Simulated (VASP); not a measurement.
Write the native input for VASP 6.6.1 that does the following.

```
Task                   : relaxation of cell and atoms
Functional             : PBE
Potentials or basis    : VASP PAW PBE potentials, release 64 (Sb, O)
Cutoff                 : 600 eV
k mesh                 : 6 × 6 × 6
Occupations            : gaussian, width 0.1 eV
Spin                   : no spin polarisation
Dipole correction      : no
Further INCAR settings : ALGO = Fast; EDIFF = 1e-06; IBRION = 2; EDIFFG = -0.04; NSW = 90; ISIF = 3
```

The structure of Sb2O lies in POSCAR:

```
Sb2O
1.0
    5.0866752200      0.0000000000      0.0000000000
   -2.5433376100      4.4051899600      0.0000000000
    0.0000000000      0.0000000000      3.2335506500
Sb O
2 1
Direct
    0.3333333300      0.6666666700      0.5000000000
    0.6666666700      0.3333333300      0.5000000000
    0.0000000000      0.0000000000      0.0000000000
```

The cell was generated, and may not be a known phase.

One way to write it, as run:

INCAR

```
PREC = Accurate ; ENCUT = 600
EDIFF = 1E-6 ; ISMEAR = 0
SIGMA = 0.1 ; LREAL = F
LASPH = T ; NELM = 60
ALGO = Fast ; ISIF = 3
LWAVE = F ; LCHARG = F
GGA = PE ; IBRION = 2
NSW = 90 ; EDIFFG = -0.04
```

KPOINTS

```
regular mesh
0
Gamma
  6 6 6
```

Potentials or basis: VASP PAW PBE potentials, release 64 (Sb, O).

Command:

```bash
$ cat potpaw_PBE.64/Sb/POTCAR potpaw_PBE.64/O/POTCAR > POTCAR
$ mpirun -np 1 vasp_std > vasp.out
```

Results of the run:

| Property | Result |
| --- | --- |
| Relaxed volume | 20.56 Å³/atom |
| Relaxed cell | a = 4.884 Å, b = 4.884 Å, c = 2.986 Å, α = 90.00°, β = 90.00°, γ = 120.00° |
| Space group after relaxing (to 0.1 Å) | P6/mmm (No. 191) |
| Energy gained by relaxing | 104.7 meV/atom |
| Ionic steps | 5 |
| Pressure after relaxing | 0.3 GPa |
| Band gap on the k mesh | zero (bands 8 and 9 overlap by 2.80 eV) |

Caveat: spin-orbit coupling is left out, which moves the levels of the heavy elements.

Wall time 3.5 min on 1 thread of Oxide Virtual Turin-like Processor (shared host), peak memory 0.2 GiB.
